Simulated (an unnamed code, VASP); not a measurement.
Two plane-wave programs on KF

```xyz
6
Lattice="6.5926 0.2124 -0.4140 3.0319 5.7465 -1.2946 -2.0148 0.5302 3.2089" Properties=species:S:1:pos:R:3 pbc="T T T"
K     3.6571    2.9464    2.0514
K     6.8654    4.9332    1.4819
K     2.4639    0.4301   -0.5879
F     4.7528    0.8015    0.8095
F     1.3682    2.5755    0.6539
F     4.5765    4.5614    0.0845
```

Alike in both runs: functional PBE; k mesh 4 × 4 × 4; occupations gaussian, width 0.1 eV; no spin polarisation.

The unnamed code relaxed the structure, and its values are those at the end. VASP's run is a single point on that final structure, the one shown.

|  | VASP | unnamed code |
| --- | --- | --- |
| version | VASP 6.6.1 | unnamed code |
| potentials or method | VASP PAW PBE potentials, release 64 (K_sv, F) | scalar-relativistic, plane waves, PAW |
| plane-wave cutoff (eV) | 520 | 420 |
| valence electrons in the cell | 48 | 48 |

|  | VASP | unnamed code | unnamed code less VASP |
| --- | --- | --- | --- |
| gap on the k mesh at the Fermi level (eV) | 5.96 | 5.97 | +0.015 |
| least direct gap on the mesh (eV) | 5.96 | 5.97 | +0.015 |
| pressure (GPa) | 0.1 | 0.1 | -0.01 |

The functional is the same, so the differences come from potentials, cutoffs and numerics.

The k mesh is coarse, so the values compare programs but aren't converged.

Cost of the runs:

|  | unnamed code | VASP |
| --- | --- | --- |
| wall time | 153 s | not given |
| run on | 1 thread | 1 core |
| processor | Intel Xeon 6975P-C (Granite Rapids) | Intel Xeon Platinum 8488C (Sapphire Rapids) |
| launch command | `dft run input.yaml --threads 1 --pin off --max-ram 2560MiB --backend cpu --events-out ev --progress --plain --runs-dir out` | `mpirun -np 1 vasp_std > vasp.out` |

Each time is that of a single run on a shared host, so it is rough. The unnamed code's time covers its whole relaxation, of 25 steps. The unnamed code was a development build.
